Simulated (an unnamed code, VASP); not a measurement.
**Two plane-wave programs on Sr2TlO2**

```xyz
5
Lattice="-2.4388 2.4388 6.2422 2.4388 -2.4388 6.2422 2.4388 2.4388 -6.2422" Properties=species:S:1:pos:R:3 pbc="T T T"
Sr    2.4388    0.0000    3.1211
Sr    0.0000    2.4388    3.1211
Tl    0.0000    0.0000    0.0000
O     0.0000    0.0000    2.7156
O     0.0000    0.0000    9.7687
```

Alike in both runs: functional PBE; k mesh 12 × 12 × 12; occupations gaussian, width 0.1 eV; no spin polarisation.

The unnamed code relaxed the structure, and its values are those at the end. VASP's run is a single point on that final structure, the one shown.

|  | VASP | unnamed code |
| --- | --- | --- |
| version | VASP 6.6.1 | unnamed code |
| potentials or method | VASP PAW PBE potentials, release 64 (Sr_sv, Tl_d, O) | scalar-relativistic, plane waves, PAW |
| plane-wave cutoff (eV) | 600 | 420 |
| valence electrons in the cell | 45 | 45 |

The unnamed code gave:

```
gap on the k mesh at the Fermi level (eV) : none
pressure (GPa)                            : 0.0
rms of the force components (eV/Å)        : 0.002
```

Question: Which values does VASP return?

Answer: gap on the k mesh at the Fermi level (eV): none; pressure (GPa): 0.2; rms of the force components (eV/Å): 0.010.

A gap of «none» marks a metal or a gap that the smearing closes.

Spin-orbit coupling is off throughout.

How long it took:

- unnamed code: 166 s of wall time on 1 thread of an Arm Neoverse V1, started by `dft run input.yaml --threads 1 --pin off --max-ram 2560MiB --backend cpu --events-out ev --progress --plain --runs-dir out`.

Each time is that of a single run on a host shared with other jobs, which can slow it. The unnamed code's time covers its whole relaxation, of 4 steps. The unnamed code was a development build. These times show the scale of the cost.
